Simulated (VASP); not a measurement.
Wanted: the native input for a VASP 6.6.1 run.

* Task: single point
* Functional: PBE
* Potentials or basis: VASP PAW PBE potentials, release 64 (In_d, Ga_d, As)
* Cutoff: 500 eV
* k mesh: 4 × 4 × 2
* Occupations: gaussian, width 0.2 eV
* Spin: no spin polarisation
* Dipole correction: no
* Further INCAR settings: ALGO = Normal; EDIFF = 1e-06; NBANDS = 50

The structure of In2Ga3As3 lies in POSCAR:

```
In2Ga3As3
1.0
    5.6019886380      0.0000000031      0.0000000000
   -2.8009943217      4.8514644707      0.0000000000
    0.0000000000      0.0000000000      7.2952291670
In Ga As
2 3 3
Direct
    0.3333333333      0.6666666667      0.0000000000
    0.6666666667      0.3333333333      0.0000000000
    0.0000000000      0.0000000000      0.1695525901
    0.0000000000      0.0000000000      0.8304474099
    0.0000000000      0.0000000000      0.5000000000
    0.5243486866      0.0000000000      0.5000000000
    0.0000000000      0.5243486866      0.5000000000
    0.4756513134      0.4756513134      0.5000000000
```

The cell was generated, and may not be a known phase.

The input as run:

INCAR

```
  PREC = Accurate
  ENCUT = 500
  EDIFF = 1E-6
  ISMEAR = 0
  SIGMA = 0.2
  LREAL = F
  LASPH = T
  NELM = 120
  ALGO = Normal
  ISIF = 2
  LWAVE = F
  LCHARG = F
  GGA = PE
  NBANDS = 50
  GGA_COMPAT = F
```

KPOINTS

```
Automatic mesh
0
Gamma
  4 4 2
```

Potentials or basis: VASP PAW PBE potentials, release 64 (In_d, Ga_d, As).

Run with:

```console
$ cat potpaw_PBE.64/In_d/POTCAR potpaw_PBE.64/Ga_d/POTCAR potpaw_PBE.64/As/POTCAR > POTCAR
$ mpirun -np 1 vasp_std > vasp.out
```

It gave:

```json
{
 "Pressure": "0.1 GPa",
 "Largest force": "0.010 eV/Å",
 "Band gap on the k mesh": "zero (bands 40 and 41 overlap by 1.07 eV)"
}
```

Caveat: the k points lie up to 0.43 Å⁻¹ apart, too coarse for converged energies and pressures of a metal; spin-orbit coupling is left out, which moves the levels of the heavy elements.

It took 4.1 min on 1 thread of Intel Xeon 8481C, on a shared host, peak memory 0.33 GiB.
